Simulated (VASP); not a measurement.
# Nb2PdSe4 (Pmma) in VASP: single point with PBE

Aim: the single point of Nb2PdSe4 with PBE.

All numbers are computed with VASP 6.6.1; they aren't measurements. Logs are shortened: lines on timing, memory, paths and dates and some standing lists are left out, and cuts for length are marked.

## 1. The cell of the first run

Symmetry: Pmma, No. 51, orthorhombic system. The conventional cell has a = 13.090 Å, b = 3.558 Å, c = 6.119 Å, α = 90.00°, β = 90.00°, γ = 90.00°. Within 3.5 Å of Nb (site symmetry mm2) lie 6 Se at 2.63 Å and 2 Pd at 3.28 Å and 2 Nb at 3.35 Å. Within 3.4 Å of Nb (site symmetry mm2) lie 6 Se at 2.61 to 2.66 Å and 2 Nb at 3.35 Å. Within 3.5 Å of Pd (site symmetry 2/m) lie 6 Se at 2.65 to 2.67 Å and 2 Nb at 3.28 Å. Within 3.4 Å of Se (site symmetry m) lie 3 Nb at 2.61 to 2.63 Å and 1 Pd at 2.67 Å. Se (site symmetry m) has 3 Nb at 2.63 to 2.66 Å and 2 Pd at 2.65 Å and 3 Se at 3.15 to 3.47 Å within 3.5 Å.

## 2. Single point, PBE

The input, INCAR:

```
ALGO     = Normal         # electronic algorithm
EDIFF    = 1E-7           # SCF threshold, eV
ENCUT    = 520            # plane-wave cutoff, eV
GGA      = PE             # functional
ISIF     = 2              # what is computed and relaxed
ISMEAR   = 0              # smearing method
LASPH    = T              # aspherical terms in the spheres
LCHARG   = F              # write CHGCAR
LREAL    = F              # projectors in reciprocal space
LWAVE    = F              # write WAVECAR
NBANDS   = 73             # bands
NELM     = 60             # most SCF steps
PREC     = Accurate       # precision mode
SIGMA    = 0.15           # smearing width, eV
```

The input, KPOINTS:

```
k-points
0
Gamma
  1 3 2
```

The input, POSCAR:

```
Nb2PdSe4
1.0
   13.0897702973      0.0000000000      0.0000000000
    0.0000000000      3.5575559432      0.0000000000
    0.0000000000      0.0000000000      6.1190446144
Nb Pd Se
4 2 8
Direct
    0.2500000000      0.0000000000      0.0271885615
    0.2500000000      0.5000000000      0.4908956087
    0.7500000000      0.0000000000     -0.0271885615
    0.7500000000      0.5000000000      0.5091043913
    0.5000000000      0.0000000000      0.0000000000
    0.0000000000      0.0000000000      0.0000000000
    0.1193081872      0.0000000000      0.3534874239
    0.3806918128      0.0000000000      0.3534874239
    0.3702070286      0.5000000000      0.8408282496
    0.1297929714      0.5000000000      0.8408282496
    0.6193081872      0.0000000000      0.6465125761
    0.8806918128      0.0000000000      0.6465125761
    0.6297929714      0.5000000000      0.1591717504
    0.8702070286      0.5000000000      0.1591717504
```

Potentials or basis: VASP PAW PBE potentials, release 64 (Nb_sv, Pd, Se).

Launch:

```console
cat potpaw_PBE.64/Nb_sv/POTCAR potpaw_PBE.64/Pd/POTCAR potpaw_PBE.64/Se/POTCAR > POTCAR
mpirun -np 1 vasp_std > vasp.out
```

OUTCAR:

```text
EDIFF = 1E-7
   ENCUT = 520
   GGA = PE
   ISIF = 2
   ISMEAR = 0
   LASPH = T
   LREAL = F
   NELM = 60
   PREC = Accurate

 ion  position               nearest neighbor table
   1  0.250  0.000  0.027-   7 2.63   8 2.63   9 2.63  10 2.63   9 2.63  10 2.63
   2  0.250  0.500  0.491-   7 2.61   8 2.61   7 2.61   8 2.61   9 2.66  10 2.66
   3  0.750  0.000  0.973-  11 2.63  12 2.63  13 2.63  14 2.63  13 2.63  14 2.63
   4  0.750  0.500  0.509-  11 2.61  12 2.61  11 2.61  12 2.61  13 2.66  14 2.66
   5  0.500  0.000  0.000-   9 2.65  13 2.65   9 2.65  13 2.65  11 2.67   8 2.67
   6  0.000  0.000  0.000-  10 2.65  14 2.65  10 2.65  14 2.65  12 2.67   7 2.67
   7  0.119  0.000  0.353-   2 2.61   2 2.61   1 2.63   6 2.67
   8  0.381  0.000  0.353-   2 2.61   2 2.61   1 2.63   5 2.67
   9  0.370  0.500  0.841-   1 2.63   1 2.63   5 2.65   5 2.65   2 2.66
  10  0.130  0.500  0.841-   1 2.63   1 2.63   6 2.65   6 2.65   2 2.66
  11  0.619  0.000  0.647-   4 2.61   4 2.61   3 2.63   5 2.67
  12  0.881  0.000  0.647-   4 2.61   4 2.61   3 2.63   6 2.67
  13  0.630  0.500  0.159-   3 2.63   3 2.63   5 2.65   5 2.65   4 2.66
  14  0.870  0.500  0.159-   3 2.63   3 2.63   6 2.65   6 2.65   4 2.66

  LATTYP: Found a simple orthorhombic cell.
 ALAT       =     3.5575559432
 B/A-ratio  =     1.7200136026
 C/A-ratio  =     3.6794278168

  Lattice vectors:

 A1 = (   0.0000000000,   3.5575559432,   0.0000000000)
 A2 = (   0.0000000000,   0.0000000000,   6.1190446144)
 A3 = (  13.0897702973,   0.0000000000,   0.0000000000)

Analysis of symmetry for initial positions (statically):
=====================================================================
 Subroutine PRICEL returns:
 Original cell was already a primitive cell.

 Routine SETGRP: Setting up the symmetry group for a
 simple orthorhombic supercell.

 Subroutine GETGRP returns: Found  8 space group operations
 (whereof  4 operations were pure point group operations)
 out of a pool of  8 trial point group operations.

The static configuration has the point symmetry C_2h.
 The point group associated with its full space group is D_2h.

Analysis of symmetry for dynamics (positions and initial velocities):
=====================================================================
 Subroutine PRICEL returns:
 Original cell was already a primitive cell.

 Routine SETGRP: Setting up the symmetry group for a
 simple orthorhombic supercell.

 Subroutine GETGRP returns: Found  8 space group operations
 (whereof  4 operations were pure point group operations)
 out of a pool of  8 trial point group operations.

The dynamic configuration has the point symmetry C_2h.
 The point group associated with its full space group is D_2h.

 Subroutine INISYM returns: Found  8 space group operations
 (whereof  4 operations are pure point group operations),
 and found     1 'primitive' translations

----------------------------------------------------------------------------------------

                                     Primitive cell

  volume of cell :     284.9492

  direct lattice vectors                    reciprocal lattice vectors
    13.089770297  0.000000000  0.000000000     0.076395535  0.000000000  0.000000000
     0.000000000  3.557555943  0.000000000     0.000000000  0.281091855  0.000000000
     0.000000000  0.000000000  6.119044614     0.000000000  0.000000000  0.163424205

  length of vectors
    13.089770297  3.557555943  6.119044614     0.076395535  0.281091855  0.163424205

  position of ions in fractional coordinates (direct lattice)
     0.250000000  0.000000000  0.027188561
     0.250000000  0.500000000  0.490895609
     0.750000000  0.000000000  0.972811439
     0.750000000  0.500000000  0.509104391
     0.500000000  0.000000000  0.000000000
     0.000000000  0.000000000  0.000000000
     0.119308187  0.000000000  0.353487424
     0.380691813  0.000000000  0.353487424
     0.370207029  0.500000000  0.840828250
     0.129792971  0.500000000  0.840828250
     0.619308187  0.000000000  0.646512576
     0.880691813  0.000000000  0.646512576
     0.629792971  0.500000000  0.159171750
     0.870207029  0.500000000  0.159171750

  ion indices of the primitive-cell ions
   primitive index   ion index
                 1           1
                 2           2
                 3           3
                 4           4
                 5           5
                 6           6
                 7           7
                 8           8
                 9           9
                10          10
                11          11
                12          12
                13          13
                14          14

----------------------------------------------------------------------------------------

 KPOINTS: k-points

Automatic generation of k-mesh.
 Grid dimensions read from file:
 generate k-points for:    1    3    2

 Generating k-lattice:

  Cartesian coordinates                     Fractional coordinates (reciprocal lattice)
     0.076395535  0.000000000  0.000000000     1.000000000  0.000000000  0.000000000
     0.000000000  0.093697285  0.000000000     0.000000000  0.333333333  0.000000000
     0.000000000  0.000000000  0.081712102     0.000000000  0.000000000  0.500000000

  Length of vectors
     0.076395535  0.093697285  0.081712102

  Shift w.r.t. Gamma in fractional coordinates (k-lattice)
     0.000000000  0.000000000  0.000000000

 Subroutine IBZKPT returns following result:
 ===========================================

 Found      4 irreducible k-points:

 Following reciprocal coordinates:
            Coordinates               Weight
  0.000000  0.000000  0.000000      1.000000
  0.000000  0.333333  0.000000      2.000000
  0.000000  0.000000  0.500000      1.000000
  0.000000  0.333333  0.500000      2.000000
   k-points           NKPTS =      4   k-points in BZ     NKDIM =      4   number of bands    NBANDS=     73
   number of dos      NEDOS =    301   number of ions     NIONS =     14
   total plane-waves  NPLWV = 131712
   dimension x,y,z NGX =    98 NGY =   28 NGZ =   48
   dimension x,y,z NGXF=   196 NGYF=   56 NGZF=   96
   ions per type =               4   2   8
   NGX,Y,Z   is equivalent  to a cutoff of  12.45, 13.08, 13.04 a.u.
   NGXF,Y,Z  is equivalent  to a cutoff of  24.89, 26.17, 26.08 a.u.
 SYSTEM =  unknown system
   PREC   = accura    normal or accurate (medium, high low for compatibility)
   ISTART =      0    job   : 0-new  1-cont  2-samecut
   ICHARG =      2    charge: 1-file 2-atom 10-const
   ISPIN  =      1    spin polarized calculation?
   LNONCOLLINEAR =      F non collinear calculations
   LSORBIT =      F    spin-orbit coupling
   LASPH  =      T    aspherical Exc in radial PAW
   ENCUT  =  520.0 eV  38.22 Ry    6.18 a.u.  24.34  6.61 11.38*2*pi/ulx,y,z
   NELM   =     60;   NELMIN=  2; NELMDL= -5     # of ELM steps
   EDIFF  = 0.1E-06   stopping-criterion for ELM
   LREAL  =      F    real-space projection
   EDIFFG = 0.1E-05   stopping-criterion for IOM
   NSW    =      0    number of steps for IOM
   IBRION =     -1    ionic relax: 0-MD 1-quasi-New 2-CG
   NFREE  =      0    steps in history (QN), initial steepest desc. (CG)
   ISIF   =      2    stress and relaxation
   ISYM   =      2    0-nonsym 1-usesym 2-fastsym
   POTIM  = 0.5000    time-step for ionic-motion
   TEBEG  =    0.0;   TEEND  =   0.0 temperature during run
   PSTRESS=    0.0 pullay stress
   NELECT =     120.0000    total number of electrons
   NUPDOWN=      -1.0000    fix difference up-down
   EMIN   =  10.00;   EMAX   =-10.00  energy-range for DOS
   EFERMI =   0.00;   METHOD = LEGACY
   ISMEAR =     0;   SIGMA  =   0.15  broadening in eV -4-tet -1-fermi 0-gaus
   EFERMI_NEDOS =   21; number of points for ismear=-14 and -15
   IALGO  =     38    algorithm
   IMIX   =      4    mixing-type and parameters
     AMIX     =   0.40;   BMIX     =  1.00
     AMIX_MAG =   1.60;   BMIX_MAG =  1.00
  volume/ion in A,a.u.               =      20.35       137.35
  Fermi-wavevector in a.u.,A,eV,Ry     =   1.227099  2.318880 20.487257  1.505771
  Thomas-Fermi vector in A             =   2.362075
   LORBIT       =      0    0 simple, 1 ext, 2 COOP (PROOUT), +10 PAW based schemes
   GGA     = PE    functional components
   LHFCALC =     F    Hartree Fock is set to
   AEXX    =    0.0000 exact exchange contribution
   IVDW    =     0    specifies the selected vdW correction
   LEPSILON=     F    determine dielectric tensor
   LRPA    =     F    only Hartree local field effects (RPA)
 non-spin polarized calculation
 Gauss-broadening in eV      SIGMA  =   0.15
  energy-cutoff  :      520.00
  volume of cell :      284.95
 maximum number of plane-waves:      7687
 NGX is ok and might be reduce to    98
   NGX = 49   NGY = 13   NGZ = 23

 number of electron     119.9999996 magnetization

 Free energy of the ion-electron system (eV)
  ---------------------------------------------------
  ext. energy  EPLUGINS =         0.00000000
  ---------------------------------------------------
  free energy    TOTEN  =       -89.62978847 eV

  energy without entropy =      -89.56695070  energy(sigma->0) =      -89.59836959

 E-fermi :   7.0796     XC(G=0): -10.7533

 val. band max:        7.0279951389   @ k =   0.0000   0.3333   0.5000
 cond. band min:       7.2699754812   @ k =   0.0000   0.3333   0.0000
 fundamental gap:      0.2419803423
 Fermi energy:         7.0796076443

 k-point     1 :       0.0000    0.0000    0.0000
  band No.  band energies     occupation
      1     -48.5197      2.00000
      2     -48.5197      2.00000
      3     -48.4161      2.00000
      4     -48.4161      2.00000
      5     -24.6985      2.00000
      6     -24.6985      2.00000
[... 64 lines left out ...]
     71       9.1774      0.00000
     72       9.3126      0.00000
[... 223 lines left out ...]
     71       9.3213      0.00000
     72       9.4048      0.00000
 [bands above 72 left out]

------------------------ aborting loop because EDIFF is reached ----------------------------------------

  FORCE on cell =-STRESS in cart. coord.  units (eV):
  Direction    XX          YY          ZZ          XY          YZ          ZX
  --------------------------------------------------------------------------------------
  -------------------------------------------------------------------------------------
  Total       -0.1648569     -0.0680261     -0.0203988      0.0000000      0.0000000      0.0000000
  in kB       -0.9269370     -0.3824890     -0.1146958      0.0000000      0.0000000      0.0000000
  external PRESSURE =      -0.4747073 kB  Pullay stress =       0.0000000 kB

 VOLUME and BASIS-vectors are now :
 -----------------------------------------------------------------------------
  energy-cutoff  :      520.00
  volume of cell :      284.95
      direct lattice vectors                 reciprocal lattice vectors
    13.089770297  0.000000000  0.000000000     0.076395535  0.000000000  0.000000000
     0.000000000  3.557555943  0.000000000     0.000000000  0.281091855  0.000000000
     0.000000000  0.000000000  6.119044614     0.000000000  0.000000000  0.163424205

 POSITION                                       TOTAL-FORCE (eV/Angst)
 -----------------------------------------------------------------------------------
      3.27244      0.00000      0.16637         0.000000      0.000000      0.024952
      3.27244      1.77878      3.00381         0.000000      0.000000      0.003486
      9.81733      0.00000      5.95268        -0.000000      0.000000     -0.024952
      9.81733      1.77878      3.11523        -0.000000     -0.000000     -0.003486
      6.54489      0.00000      0.00000         0.000000      0.000000      0.000000
      0.00000      0.00000      0.00000         0.000000      0.000000      0.000000
      1.56172      0.00000      2.16301         0.021844      0.000000      0.001071
      4.98317      0.00000      2.16301        -0.021844      0.000000      0.001071
      4.84592      1.77878      5.14507        -0.009736      0.000000     -0.009829
      1.69896      1.77878      5.14507         0.009736      0.000000     -0.009829
      8.10660      0.00000      3.95604         0.021844      0.000000     -0.001071
     11.52805      0.00000      3.95604        -0.021844      0.000000     -0.001071
      8.24385      1.77878      0.97398         0.009736     -0.000000      0.009829
     11.39081      1.77878      0.97398        -0.009736     -0.000000      0.009829
 -----------------------------------------------------------------------------------
    total drift:                                0.000000     -0.000000     -0.000000

  FREE ENERGIE OF THE ION-ELECTRON SYSTEM (eV)
  ---------------------------------------------------
  free  energy   TOTEN  =       -89.6297884717 eV

  energy  without entropy=      -89.5669506988  energy(sigma->0) =      -89.59836959
```

Wall time 2.4 min (1 thread of Intel Xeon Platinum 8375C at 2.90GHz (Ice Lake), shared host); peak memory 0.36 GiB.

What came out:

| Quantity | Value |
| --- | --- |
| Free energy | -89.6298 eV |
| Pressure | 0.0 GPa |
| Largest force | 0.025 eV/Å |
| Band gap on the k mesh | zero (band 60 reaches 7.32 eV, above the bottom of band 61 at 7.01 eV) |

Forces on the atoms (eV/Å):
```
Nb   0.000  0.000  0.025
Nb   0.000  0.000  0.003
Nb   0.000  0.000 -0.025
Nb   0.000  0.000 -0.003
Pd   0.000  0.000  0.000
Pd   0.000  0.000  0.000
Se   0.022  0.000  0.001
Se  -0.022  0.000  0.001
Se  -0.010  0.000 -0.010
Se   0.010  0.000 -0.010
Se   0.022  0.000 -0.001
Se  -0.022  0.000 -0.001
Se   0.010  0.000  0.010
Se  -0.010  0.000  0.010
```

Caveat: the k points lie up to 0.59 Å⁻¹ apart.
